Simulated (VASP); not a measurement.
Runs of VASP 6.6.1 on CuAu. The structure is that of space group P4/mmm (No. 123), or close to it. The cells are those of the table. 

```csv
cell,further INCAR settings,gap on the mesh (eV),pressure (GPa)
"a = 2.856, b = 2.856, c = 3.670 Å, 2 atoms",ALGO = Fast; EDIFF = 1e-07; NBANDS = 18,none,-7.5
"a = 2.688, b = 2.688, c = 3.670 Å, 2 atoms",ALGO = Fast; EDIFF = 1e-06; NBANDS = 18,none,(b)
"a = 2.884, b = 2.884, c = 3.670 Å, 2 atoms",ALGO = Fast; EDIFF = 1e-07; NBANDS = 18,none,-10.0
"a = 2.828, b = 2.828, c = 3.670 Å, 2 atoms",ALGO = Fast; EDIFF = 1e-07; NBANDS = 18,none,-5.0
"a = 2.772, b = 2.772, c = 3.670 Å, 2 atoms",ALGO = Fast; EDIFF = 1e-06; NBANDS = 18,none,1.7
"a = 2.744, b = 2.744, c = 3.670 Å, 2 atoms",ALGO = Fast; EDIFF = 1e-06; NBANDS = 18,none,(a)
"a = 2.912, b = 2.912, c = 3.670 Å, 2 atoms",ALGO = Fast; EDIFF = 1e-06; NBANDS = 18,none,-12.3
"a = 2.898, b = 2.898, c = 3.670 Å, 2 atoms",ALGO = Fast; EDIFF = 1e-06; NBANDS = 18,none,-11.2
```

Alike in all rows: task single point; level PBEsol; potentials or basis VASP PAW PBE potentials, release 64 (Cu, Au); no spin polarisation; k mesh 18 × 18 × 14; cutoff (eV) 520; smearing gaussian 0.15 eV.

Task: Estimate the missing entries.

Result: (a) 5.6; (b) 15.1.

Caveats: the PAW data sets were made with another functional, which shifts forces and pressure a little; spin-orbit coupling is left out, which moves the levels of the heavy elements; the cell stands under tension (at least some runs); the cell stands under pressure (at least some runs).

A k mesh can miss the band edges, and the runs leave out spin-orbit coupling on Au.

A gap of «none» marks levels without a gap at the run's occupations.

Timing: 8 timed runs behind this (PBEsol single point; inputs of 2 atoms) took 2.6 to 4.2 min of wall time each (median 3.5 min), on one MPI rank of AMD EPYC 9R14 (Zen 4). Launch command: `mpirun -np 1 vasp_std > vasp.out`. The hosts were shared with other jobs.
